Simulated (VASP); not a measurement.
The system is KBr.

```
K Br
1.0
     0.00000    3.72164    3.72164
     3.72164    0.00000    3.72164
     3.72164    3.72164    0.00000
K Br
1 1
Direct
  0.00000 0.00000 0.00000
  0.25000 0.25000 0.25000
```

- Program: VASP 6.6.1
- Task: relaxation of cell and atoms
- Functional: LDA
- Potentials or basis: VASP PAW LDA potentials, release 64 (K_sv, Br)
- Cutoff: 600 eV
- k mesh: 6 × 6 × 6
- Occupations: fermi-dirac, width 0.02 eV
- Spin: no spin polarisation

At the start: pressure -1.2 GPa; volume 51.55 Å³/atom.

How do energy, volume and symmetry change on relaxing?

Over 4 steps the energy falls by 25.3 meV/atom and the volume is 45.35 Å³/atom (-12.0 %); space group F-43m (No. 216, to 0.1 Å) before and after.

The path:
| step | energy change (eV) | largest force (eV/Å) | pressure (GPa) | volume (Å³) |
| --- | --- | --- | --- | --- |
| 1 | 0.0000 | 0.0000 | -1.17 | 103.09 |
| 2 | -0.0335 | 0.0000 | -0.75 | 97.58 |
| 3 | -0.0502 | 0.0000 | -0.12 | 91.73 |
| 4 | -0.0505 | 0.0000 | 0.01 | 90.70 |

Final structure:
```
K Br
1.0
     0.00000    3.56609    3.56609
     3.56609    0.00000    3.56609
     3.56609    3.56609    0.00000
K Br
1 1
Direct
  0.00000 0.00000 0.00000
  0.25000 0.25000 0.25000
```

Caveat: the structure was generated, so it needn't be the stable form of KBr.

Cost: the LDA cell relaxation behind this (2 atoms in its input) took 91 s of wall time on one MPI rank of Intel Xeon 6975P-C (Granite Rapids). Launch command: `mpirun -np 1 vasp_std > vasp.out`. The host was shared with other jobs, which can slow a run.
